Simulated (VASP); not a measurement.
# Fe (P6_3/mmc) in VASP: further runs

Runs on Fe. Level: LDA. Tasks: relaxation of cell and atoms, single point.

Program: VASP 6.6.1. These are calculated values, not measurements. Logs are shortened: lines on timing, memory, paths and dates and some standing lists are left out, and cuts for length are marked.

### 1 The cell of the first run

Symmetry: P6_3/mmc, No. 194, hexagonal system. The conventional cell has a = 2.554 Å, b = 2.554 Å, c = 4.170 Å, α = 90.00°, β = 90.00°, γ = 120.00°. Within 3.4 Å of Fe (site symmetry -6m2) lie 12 Fe at 2.55 Å.

This isn't the form of Fe at room conditions, which is bcc.

### 2 Relaxation of cell and atoms, LDA

File INCAR:

```
SYSTEM = Fe
PREC = Accurate
ENCUT = 600
EDIFF = 1E-7
ISMEAR = -1
SIGMA = 0.1
LREAL = .FALSE.
LASPH = .TRUE.
NELM = 100
ALGO = Normal
ISIF = 3
LWAVE = .FALSE.
LCHARG = .FALSE.
GGA = CA
IBRION = 2
NSW = 80
EDIFFG = -0.01
```

File KPOINTS:

```
Automatic mesh
0
G
  14 14 8
  0 0 0
```

File POSCAR:

```
Fe
1.0
    2.5537576109      0.0000000000      0.0000000000
   -1.2768788055      2.2116189662      0.0000000000
    0.0000000000      0.0000000000      4.1702861787
Fe
2
Direct
    0.3333333333      0.6666666667      0.2500000000
    0.6666666667      0.3333333333      0.7500000000
```

Potentials or basis: VASP PAW LDA potentials, release 64 (Fe).

Launch:

```console
$ cat potpaw_LDA.64/Fe/POTCAR > POTCAR
$ mpirun -np 1 vasp_std > vasp.out
```

OUTCAR:

```text
SYSTEM = Fe
   PREC = Accurate
   ENCUT = 600
   EDIFF = 1E-7
   ISMEAR = -1
   LREAL = .FALSE.
   LASPH = .TRUE.
   NELM = 100
   ISIF = 3
   GGA = CA
   IBRION = 2
   NSW = 80
   EDIFFG = -0.01

 ion  position               nearest neighbor table
   1  0.333  0.667  0.250-   2 2.55   2 2.55   2 2.55   2 2.55   2 2.55   2 2.55
   2  0.667  0.333  0.750-   1 2.55   1 2.55   1 2.55   1 2.55   1 2.55   1 2.55

  LATTYP: Found a hexagonal cell.
 ALAT       =     2.5537576109
 C/A-ratio  =     1.6330000000

  Lattice vectors:

 A1 = (   2.5537576109,   0.0000000000,   0.0000000000)
 A2 = (  -1.2768788055,   2.2116189662,   0.0000000000)
 A3 = (   0.0000000000,   0.0000000000,   4.1702861787)

Analysis of symmetry for initial positions (statically):
=====================================================================
 Subroutine PRICEL returns:
 Original cell was already a primitive cell.

 Routine SETGRP: Setting up the symmetry group for a
 hexagonal supercell.

 Subroutine GETGRP returns: Found 24 space group operations
 (whereof 12 operations were pure point group operations)
 out of a pool of 24 trial point group operations.

The static configuration has the point symmetry D_3d.
 The point group associated with its full space group is D_6h.

Analysis of symmetry for dynamics (positions and initial velocities):
=====================================================================
 Subroutine PRICEL returns:
 Original cell was already a primitive cell.

 Routine SETGRP: Setting up the symmetry group for a
 hexagonal supercell.

 Subroutine GETGRP returns: Found 24 space group operations
 (whereof 12 operations were pure point group operations)
 out of a pool of 24 trial point group operations.

The dynamic configuration has the point symmetry D_3d.
 The point group associated with its full space group is D_6h.

 Subroutine INISYM returns: Found 24 space group operations
 (whereof 12 operations are pure point group operations),
 and found     1 'primitive' translations

----------------------------------------------------------------------------------------

                                     Primitive cell

  volume of cell :      23.5535

  direct lattice vectors                    reciprocal lattice vectors
     2.553757611  0.000000000  0.000000000     0.391579841  0.226078727  0.000000000
    -1.276878805  2.211618966  0.000000000     0.000000000  0.452157454  0.000000000
     0.000000000  0.000000000  4.170286179     0.000000000  0.000000000  0.239791697

  length of vectors
     2.553757611  2.553757611  4.170286179     0.452157454  0.452157454  0.239791697

  position of ions in fractional coordinates (direct lattice)
[... 94 lines left out ...]
   ISMEAR =    -1;   SIGMA  =   0.10  broadening in eV -4-tet -1-fermi 0-gaus
   EFERMI_NEDOS =   21; number of points for ismear=-14 and -15
   IALGO  =     38    algorithm
   IMIX   =      4    mixing-type and parameters
     AMIX     =   0.40;   BMIX     =  1.00
     AMIX_MAG =   1.60;   BMIX_MAG =  1.00
  volume/ion in A,a.u.               =      11.78        79.47
  Fermi-wavevector in a.u.,A,eV,Ry     =   1.439117  2.719537 28.178465  2.071059
  Thomas-Fermi vector in A             =   2.558009
   LORBIT       =      0    0 simple, 1 ext, 2 COOP (PROOUT), +10 PAW based schemes
   GGA     = CA    functional components
   LHFCALC =     F    Hartree Fock is set to
   AEXX    =    0.0000 exact exchange contribution
   IVDW    =     0    specifies the selected vdW correction
   LEPSILON=     F    determine dielectric tensor
   LRPA    =     F    only Hartree local field effects (RPA)
 conjugate gradient relaxation of ions
 non-spin polarized calculation
  energy-cutoff  :      600.00
  volume of cell :       23.55
 maximum number of plane-waves:       803
   NGX = 11   NGY = 11   NGZ = 17

--------------------------------------- Ionic step        1  -------------------------------------------

 number of electron      15.9999995 magnetization

 Free energy of the ion-electron system (eV)
  ---------------------------------------------------
  ext. energy  EPLUGINS =         0.00000000
  ---------------------------------------------------
  free energy    TOTEN  =       -18.08678304 eV

  energy without entropy =      -17.97212170  energy(sigma->0) =      -18.02945237

------------------------ aborting loop because EDIFF is reached ----------------------------------------

  FORCE on cell =-STRESS in cart. coord.  units (eV):
  Direction    XX          YY          ZZ          XY          YZ          ZX
  --------------------------------------------------------------------------------------
  -------------------------------------------------------------------------------------
  Total       -6.0508695     -6.0508695     -7.4893978      0.0000000     -0.0000000      0.0000000
  in kB     -411.5973137   -411.5973137   -509.4500904      0.0000000     -0.0000000      0.0000000
  external PRESSURE =    -444.2149059 kB  Pullay stress =       0.0000000 kB
[... 23 lines left out ...]
--------------------------------------- Ionic step        2  -------------------------------------------

 number of electron      16.0000000 magnetization

 E-fermi :  11.9883     XC(G=0): -16.3379

 val. band max:       11.9832320368   @ k =   0.4286   0.0714   0.5000
 cond. band min:      12.0022602333   @ k =   0.2857   0.1429   0.1250
 fundamental gap:      0.0190281965
 Fermi energy:        11.9883215503

 k-point     1 :       0.0000    0.0000    0.0000
  band No.  band energies     occupation
      1       1.0516      2.00000
      2       4.2381      2.00000
      3       9.0514      2.00000
      4       9.0514      2.00000
      5       9.4161      2.00000
      6       9.9204      2.00000
      7       9.9204      2.00000
      8      10.4379      2.00000
      9      10.4379      2.00000
     10      13.1829      0.00001
     11      13.1829      0.00001
     12      13.3211      0.00000
[... 596 lines left out ...]
--------------------------------------- Ionic step        9  -------------------------------------------

 number of electron      15.9999998 magnetization

 Free energy of the ion-electron system (eV)
  ---------------------------------------------------
  ext. energy  EPLUGINS =         0.00000000
  ---------------------------------------------------
  free energy    TOTEN  =       -18.86307441 eV

  energy without entropy =      -18.78415363  energy(sigma->0) =      -18.82361402

 E-fermi :   7.5361     XC(G=0): -14.4554

 val. band max:        7.5322992706   @ k =   0.1429   0.1429   0.2500
 cond. band min:       7.5390034274   @ k =   0.0000   0.0000   0.3750
 fundamental gap:      0.0067041569
 Fermi energy:         7.5360787398

 k-point     1 :       0.0000    0.0000    0.0000
  band No.  band energies     occupation
      1      -1.6997      2.00000
      2       2.1910      2.00000
      3       5.7053      2.00000
      4       5.7053      2.00000
      5       5.8508      2.00000
      6       6.2249      2.00000
      7       6.2249      2.00000
      8       6.6002      1.99983
      9       6.6002      1.99983
     10       8.1891      0.00291
     11       8.3279      0.00073
     12       8.3279      0.00073
[... 374 lines left out ...]
  FREE ENERGIE OF THE ION-ELECTRON SYSTEM (eV)
  ---------------------------------------------------
  free  energy   TOTEN  =       -18.8630744087 eV

  energy  without entropy=      -18.7841536300  energy(sigma->0) =      -18.82361402

 reached required accuracy - stopping structural energy minimisation
```

OSZICAR:

```text
N       E                     dE             d eps       ncg     rms          rms(c)
DAV:   1     0.896574732297E+02    0.89657E+02   -0.80253E+03  2880   0.194E+03
DAV:   2    -0.174220709981E+02   -0.10708E+03   -0.99415E+02  2904   0.312E+02
[... 77 lines left out ...]
   8 F= -.18863042E+02 E0= -.18823507E+02  d E =0.193825E-04
       N       E                     dE             d eps       ncg     rms          rms(c)
DAV:   1    -0.188632944907E+02   -0.25289E-03   -0.51619E-03  2880   0.156E+00    0.124E-01
DAV:   2    -0.188630983238E+02    0.19617E-03   -0.12973E-03  2904   0.783E-01    0.247E-02
DAV:   3    -0.188630790246E+02    0.19299E-04   -0.74986E-05  2892   0.195E-01    0.137E-02
DAV:   4    -0.188630743925E+02    0.46320E-05   -0.31373E-06  3572   0.229E-02    0.149E-03
DAV:   5    -0.188630744087E+02   -0.16209E-07   -0.11424E-07  1968   0.523E-03
   9 F= -.18863074E+02 E0= -.18823614E+02  d E =-.134167E-04
```

Run time: 3.7 min. Hardware: 1 thread of Intel Xeon 8259CL, shared host; peak memory 0.17 GiB.

What came out:

* Free energy: -18.8631 eV
* Relaxed volume: 9.55 Å³/atom
* Relaxed cell: a = 2.408 Å, b = 2.408 Å, c = 3.803 Å, α = 90.00°, β = 90.00°, γ = 120.00°
* Space group after relaxing (to 0.1 Å): P6_3/mmc (No. 194)
* Pressure after relaxing: 0.0 GPa
* Band gap on the k mesh: zero (bands 8 and 9 overlap by 2.04 eV)

Final structure:
```
CELL_PARAMETERS angstrom
2.40774 0.00000 0.00000
-1.20387 2.08516 0.00000
0.00000 0.00000 3.80343
ATOMIC_POSITIONS crystal
Fe 0.33333 0.66667 0.25000
Fe 0.66667 0.33333 0.75000
```

Caveat: the volume moved by over 15 % at a fixed basis, so the end points are rough; the run has no spin polarisation.

### 3 Single point, LDA

This run uses another cell than the first one, of 9.56 Å³/atom.

File INCAR:

```
PREC = Accurate
ENCUT = 520
EDIFF = 1E-7
ISMEAR = -1
SIGMA = 0.1
LREAL = False
LASPH = True
NELM = 60
ALGO = Normal
ISIF = 2
LWAVE = False
LCHARG = True
LELF = True
LVHAR = True
NBANDS = 15
```

File KPOINTS:

```
Automatic mesh
0
Gamma
  24 24 14
```

File POSCAR:

```
Fe
1.0
    2.4081101376      0.0000000000      0.0000000000
   -1.2040550688      2.0854845543      0.0000000000
    0.0000000000      0.0000000000      3.8057326330
Fe
2
Direct
    0.3333333333      0.6666666667      0.2500000000
    0.6666666667      0.3333333333      0.7500000000
```

Potentials or basis: VASP PAW LDA potentials, release 64 (Fe).

Launch:

```console
$ cat potpaw_LDA.64/Fe/POTCAR > POTCAR
$ mpirun -np 1 vasp_std > vasp.out
```

Wall time 2.3 min (1 thread of Intel Xeon 8259CL, shared host); peak memory 0.22 GiB.

The run converged. Its results:

| Property | Result |
| --- | --- |
| Free energy | -18.8619 eV |
| Pressure | -0.3 GPa |
| Band gap on the k mesh | zero (bands 8 and 9 overlap by 2.08 eV) |

Levels at points of the mesh, in eV from the Fermi level:
| k point | band 5 | band 6 | band 7 | band 8 | band 9 | band 10 | band 11 | band 12 |
| --- | --- | --- | --- | --- | --- | --- | --- | --- |
| (0.00, 0.00, 0.00) | -1.69 | -1.31 | -1.31 | -0.93 | -0.93 | 0.65 | 0.79 | 0.79 |
| (0.50, 0.00, 0.00) | -2.15 | -1.66 | -1.17 | 0.90 | 1.16 | 1.20 | 2.94 | 5.24 |
| (0.00, 0.00, 0.50) | -1.96 | -1.96 | -1.96 | -1.96 | 0.36 | 0.36 | 0.36 | 0.36 |
| (0.50, 0.00, 0.50) | -0.71 | -0.71 | 0.14 | 0.14 | 1.06 | 1.06 | 2.70 | 2.70 |

Caveat: the run has no spin polarisation. Spin polarisation is off, so any magnetic state and its effect on volume and gap are missing.

### 4 Single point, LDA, non-collinear spin, zero start, spin-orbit coupling

This run uses another cell than the first one, of 9.56 Å³/atom.

File INCAR:

```
PREC = Accurate ; ENCUT = 520
EDIFF = 1E-6 ; ISMEAR = -1
SIGMA = 0.1 ; LREAL = False
LASPH = True ; NELM = 150
ALGO = Normal ; ISIF = 2
LWAVE = False ; LCHARG = True
LNONCOLLINEAR = True ; MAGMOM = 0 0 0 0 0 0
LORBIT = 11 ; LSORBIT = True
GGA_COMPAT = False ; LORBMOM = True
LMAXMIX = 4 ; LVHAR = True
NBANDS = 28
```

File KPOINTS:

```
Automatic mesh
0
Gamma
  15 15 8
```

POSCAR is that of step 3.

Potentials or basis: VASP PAW LDA potentials, release 64 (Fe).

Launch:

```console
$ cat potpaw_LDA.64/Fe/POTCAR > POTCAR
$ mpirun -np 1 vasp_ncl > vasp.out
```

OUTCAR:

```text
PREC = Accurate
   ENCUT = 520
   EDIFF = 1E-6
   ISMEAR = -1
   LREAL = False
   LASPH = True
   NELM = 150
   ISIF = 2
   LNONCOLLINEAR = True
   LORBIT = 11
   LSORBIT = True

 ion  position               nearest neighbor table
   1  0.333  0.667  0.250-   2 2.36   2 2.36   2 2.36   2 2.36   2 2.36   2 2.36
   2  0.667  0.333  0.750-   1 2.36   1 2.36   1 2.36   1 2.36   1 2.36   1 2.36

  LATTYP: Found a hexagonal cell.
 ALAT       =     2.4081101376
 C/A-ratio  =     1.5803814674

  Lattice vectors:

 A1 = (   2.4081101376,   0.0000000000,   0.0000000000)
 A2 = (  -1.2040550688,   2.0854845543,   0.0000000000)
[... 1042 lines left out ...]
    -0.0013968    -0.0003581     0.0000000    -0.0003581     0.0000000
 l=   3
     0.0000000     0.0000000     0.0000000     0.0000000     0.0000000     0.0000000     0.0000000
     0.0000000     0.0000000     0.0000000     0.0000000     0.0000000     0.0000000     0.0000000
     0.0000000     0.0000000     0.0000000     0.0000000     0.0000000     0.0000000     0.0000000
     0.0000000     0.0000000     0.0000000     0.0000000     0.0000000     0.0000000     0.0000000
     0.0000000     0.0000000     0.0000000     0.0000000     0.0000000     0.0000000     0.0000000
     0.0000000     0.0000000     0.0000000     0.0000000     0.0000000     0.0000000     0.0000000
     0.0000000     0.0000000     0.0000000     0.0000000     0.0000000     0.0000000     0.0000000

 total charge

# of ion       s       p       d       tot
------------------------------------------
    1        0.570   0.700   6.421   7.691
    2        0.570   0.700   6.421   7.691
--------------------------------------------------
tot          1.139   1.400  12.842  15.382

 magnetization (x)

# of ion       s       p       d       tot
------------------------------------------
    1       -0.000  -0.000  -0.000  -0.000
    2        0.000   0.000  -0.000  -0.000
--------------------------------------------------
tot          0.000  -0.000  -0.000  -0.000

 magnetization (y)

# of ion       s       p       d       tot
------------------------------------------
    1        0.000  -0.000   0.000   0.000
    2        0.000  -0.000   0.000  -0.000
--------------------------------------------------
tot          0.000  -0.000   0.000   0.000

 magnetization (z)

# of ion       s       p       d       tot
------------------------------------------
    1        0.000   0.000   0.000   0.000
    2        0.000   0.000   0.000   0.000
--------------------------------------------------
tot          0.000   0.000   0.000   0.000
```

OSZICAR:

```text
N       E                     dE             d eps       ncg     rms          rms(c)
DAV:   1     0.118107749950E+03    0.11811E+03   -0.65985E+03  7648   0.161E+03
DAV:   2    -0.145421397476E+02   -0.13265E+03   -0.12194E+03  7568   0.319E+02
DAV:   3    -0.219624306976E+02   -0.74203E+01   -0.66345E+01  8072   0.108E+02
DAV:   4    -0.220706498269E+02   -0.10822E+00   -0.10797E+00  8260   0.153E+01
DAV:   5    -0.220718633498E+02   -0.12135E-02   -0.12135E-02  8372   0.146E+00    0.189E+01
DAV:   6    -0.190591587072E+02    0.30127E+01   -0.13171E+01  8156   0.841E+01    0.219E+00
DAV:   7    -0.189189620774E+02    0.14020E+00   -0.11058E+00  8336   0.225E+01    0.108E+00
DAV:   8    -0.188897351542E+02    0.29227E-01   -0.97409E-03  8504   0.156E+00    0.560E-01
DAV:   9    -0.188791939741E+02    0.10541E-01   -0.15657E-03  8028   0.503E-01    0.328E-01
DAV:  10    -0.188749819752E+02    0.42120E-02   -0.64315E-04  9500   0.338E-01    0.493E-02
DAV:  11    -0.188750177495E+02   -0.35774E-04   -0.14701E-04  7808   0.199E-01    0.193E-02
DAV:  12    -0.188750160915E+02    0.16580E-05   -0.48209E-06  9132   0.485E-02    0.778E-03
DAV:  13    -0.188750160696E+02    0.21970E-07   -0.25816E-07  4152   0.701E-03
   1 F= -.18875016E+02 E0= -.18836738E+02  d E =-.765568E-01  mag=    -0.0000    -0.0000     0.0000
```

stdout:

```text
POSCAR found type information on POSCAR Fe
 POSCAR found :  1 types and       2 ions
 scaLAPACK will be used
 LDA part: xc-table for (Slater(with rela. corr.)+CA(PZ))
 , standard interpolation
 POSCAR, INCAR and KPOINTS ok, starting setup
 FFT: planning ... GRIDC
 FFT: planning ... GRID_SOFT
 FFT: planning ... GRID
 WAVECAR not read
 entering main loop
```

It took 2.6 min on 1 thread of Intel Xeon 8259CL, shared host; peak memory 0.23 GiB.

What came out:

* Free energy: -18.8750 eV
* Pressure: -0.2 GPa
* Net moment: 0.00 μB per cell
* Valence electrons inside the program's atomic spheres: Fe 7.69

Moments on the atoms (μB; x, y, z):
```
Fe  0.00 0.00 0.00
Fe  0.00 0.00 0.00
```

### 5 The runs side by side

```tsv
task	spin	cell	k mesh	cutoff (eV)	gap on the mesh (eV)	pressure (GPa)
relaxation of cell and atoms	off	relaxed from a = 2.554, b = 2.554, c = 4.170 Å, angles 90.0, 90.0, 120.0°, 2 atoms	14 × 14 × 8	600	none	0.0
single point	off	a = 2.408, b = 2.408, c = 3.806 Å, angles 90.0, 90.0, 120.0°, 2 atoms	24 × 24 × 14	520	none	-0.3
single point	non-collinear, zero start, SOC	a = 2.408, b = 2.408, c = 3.806 Å, angles 90.0, 90.0, 120.0°, 2 atoms	15 × 15 × 8	520	-	-0.2
```

Alike in all rows: level LDA; potentials or basis VASP PAW LDA potentials, release 64 (Fe); smearing fermi-dirac 0.1 eV.

Caveats: the volume moved by over 15 % at a fixed basis, so the end points are rough (at least some runs).

Absolute energies hang on the potentials; compare differences alone.
